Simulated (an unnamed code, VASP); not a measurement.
## Cu: VASP beside the unnamed code

```
Cu
1.0
     2.64813    0.00000    0.00000
    -1.32407    2.19459    0.00000
     0.00000    0.00000    4.11257
Cu
2
Direct
  0.33333 0.66667 0.25000
  0.66667 0.33333 0.75000
```

Change from the starting cell: strain +0.0450 x Voigt [1, 0, 0, 0, 0, 0], atoms carried along.

Alike in both runs: task single point; functional PBEsol; k mesh 24 × 24 × 12; occupations gaussian, width 0.15 eV; no spin polarisation.

|  | VASP | unnamed code |
| --- | --- | --- |
| version | VASP 6.6.1 | unnamed code |
| potentials or method | VASP PAW PBE potentials, release 64 (Cu) | scalar-relativistic, plane waves, PAW |
| plane-wave cutoff (eV) | 520 | 420 |
| valence electrons in the cell | 22 | 38 |

The unnamed code gave:

```
gap on the k mesh at the Fermi level (eV)                     : none
pressure (GPa)                                                : -7.5
traceless stress, the component that is largest in VASP (GPa) : -3.73
rms of the force components (eV/Å)                            : 0.044
```

Question: Which values does VASP return?

Answer: gap on the k mesh at the Fermi level (eV): none; pressure (GPa): -6.9; traceless stress, the component that is largest in VASP (GPa): -3.71; rms of the force components (eV/Å): 0.044.

VASP's potentials were made for PBE, not for PBEsol. Atom by atom the forces differ by 0.000 eV/Å (rms over components). A gap of «none» marks a metal or a gap that the smearing closes. The functional is the same, so the differences come from potentials, cutoffs and numerics. VASP's potentials hold 22 valence electrons a cell and the unnamed code's 38, so a difference there can come from the potentials and not from the codes.

Run times:

|  | VASP | unnamed code |
| --- | --- | --- |
| wall time | not given | 26 s |
| run on | 1 core | 1 thread |
| processor | Intel Xeon 8259CL | Intel Xeon Platinum 8259CL (Skylake/Cascade Lake) |
| launch command | `mpirun -np 1 vasp_std > vasp.out` | `dft run input.yaml --threads 1 --pin off --max-ram 2560MiB --backend cpu --events-out ev --progress --plain --runs-dir out` |

Each run was timed once on a shared host, so it is rough. A run may also have computed things that aren't shown. The unnamed code was a development build. These times show the scale of the cost.
